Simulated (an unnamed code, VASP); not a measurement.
## One calculation of CdF2, two programs

INCAR

```
  PREC = Accurate
  ENCUT = 520
  EDIFF = 1E-6
  ISMEAR = 0
  SIGMA = 0.1
  LREAL = False
  LASPH = True
  NELM = 100
  ALGO = Normal
  ISIF = 2
  LWAVE = False
  LCHARG = False
  GGA = PE
  NBANDS = 20
```

Contents of KPOINTS:

```
Automatic mesh
0
Gamma
  6 6 6
```

File POSCAR:

```
CdF2
1.0
    1.8445472800      1.0649498700      3.3080235800
   -1.8445472800      1.0649498700      3.3080235800
    0.0000000000     -2.1298997400      3.3080235800
Cd F
1 2
Direct
    0.0000000000      0.0000000000      0.0000000000
    0.1707054200      0.1707054200      0.1707054200
    0.8292945800      0.8292945800      0.8292945800
```

Input for the unnamed code:

```yaml
crystal:
  lattice:
    - [1.84454728, 1.06494987, 3.30802358]
    - [-1.84454728, 1.06494987, 3.30802358]
    - [0.0, -2.12989974, 3.30802358]
  atoms:
    - { symbol: Cd, position: [0.0, 0.0, 0.0] }
    - { symbol: F, position: [0.17070542, 0.17070542, 0.17070542] }
    - { symbol: F, position: [0.82929458, 0.82929458, 0.82929458] }
basis:
  ecutwfc: 420
kpoints:
  mp_grid: { grid: [6, 6, 6] }
hamiltonian:
  xc: pbe
scf:
  occupations: { method: gaussian, width: 0.1 }
  lower_state_search: "off"
output:
  forces: true
  stress: true
  eigenvalues: true
```

Alike in both runs: task single point; functional PBE; k mesh 6 × 6 × 6; occupations gaussian, width 0.1 eV; no spin polarisation.

```csv
,VASP,unnamed code
version,VASP 6.6.1,unnamed code
potentials or method,"VASP PAW PBE potentials, release 64 (Cd, F)","scalar-relativistic, plane waves, PAW"
plane-wave cutoff (eV),520,420
valence electrons in the cell,26,34
```

|  | VASP | unnamed code | unnamed code less VASP |
| --- | --- | --- | --- |
| gap on the k mesh at the Fermi level (eV) | 2.97 | 3.04 | +0.074 |
| least direct gap on the mesh (eV) | 3.74 | 3.77 | +0.034 |
| rms of the force components (eV/Å) | 5.424 | 4.807 | -0.6175 |

Atom by atom the forces differ by 0.617 eV/Å (rms over components). VASP's potentials hold 26 valence electrons a cell and the unnamed code's 34, so a difference there can come from the potentials and not from the codes.

Time and hardware:

|  | unnamed code | VASP |
| --- | --- | --- |
| wall time | 1.3 s | not given |
| run on | 1 thread | 1 core |
| processor | Intel Xeon Platinum 8375C (Ice Lake) | Intel Xeon 6975P-C (Granite Rapids) |
| launch command | `dft run input.yaml --threads 1 --pin off --max-ram 2048MiB --backend cpu --events-out ev --progress --plain --runs-dir out` | `mpirun -np 1 vasp_std > vasp.out` |

Each time is that of a single run on a shared host, so it is rough. A time includes anything else that the run computed. The unnamed code was a development build. These times show the scale of the cost.
